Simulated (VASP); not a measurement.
## Zn: single point with PBE

Crystal: Zn.

```xyz
2
Lattice="2.4776 0.0000 0.0000 -1.2388 2.1457 0.0000 0.0000 0.0000 4.0752" Properties=species:S:1:pos:R:3 pbc="T T T"
Zn    0.0000    1.4305    1.0188
Zn    1.2388    0.7152    3.0564
```

```json
{"Program": "VASP 6.6.1", "Task": "single point", "Functional": "PBE", "Potentials or basis": "VASP PAW PBE potentials, release 64 (Zn)", "Cutoff": "520 eV", "k mesh": "18 × 18 × 10", "Occupations": "fermi-dirac, width 0.05 eV", "Spin": "no spin polarisation", "Dipole correction": "no", "Further INCAR settings": "ALGO = Normal; EDIFF = 1e-07; NBANDS = 19"}
```

* Pressure: 55.0 GPa
* Band gap on the k mesh: zero (bands 12 and 13 overlap by 2.80 eV)

Levels at points of the mesh, in eV from the Fermi level:
```tsv
k point	band 9	band 10	band 11	band 12	band 13	band 14	band 15	band 16
(0.00, 0.00, 0.00)	-8.81	-8.17	-8.17	-5.09	-1.25	18.98	18.98	19.59
(0.50, 0.00, 0.00)	-8.06	-7.99	-4.84	-3.36	3.82	4.24	6.69	6.97
(0.00, 0.00, 0.50)	-8.37	-8.37	-8.37	-8.37	8.58	8.58	20.40	20.40
(0.50, 0.00, 0.50)	-8.02	-8.02	-3.68	-3.68	0.19	0.19	12.97	12.97
```

Run time: 33 s on 1 thread of Intel(R) Xeon(R) 6975P-C (Granite Rapids), on a shared host, peak memory 0.18 GiB.

Caveat: the cell stands under pressure.
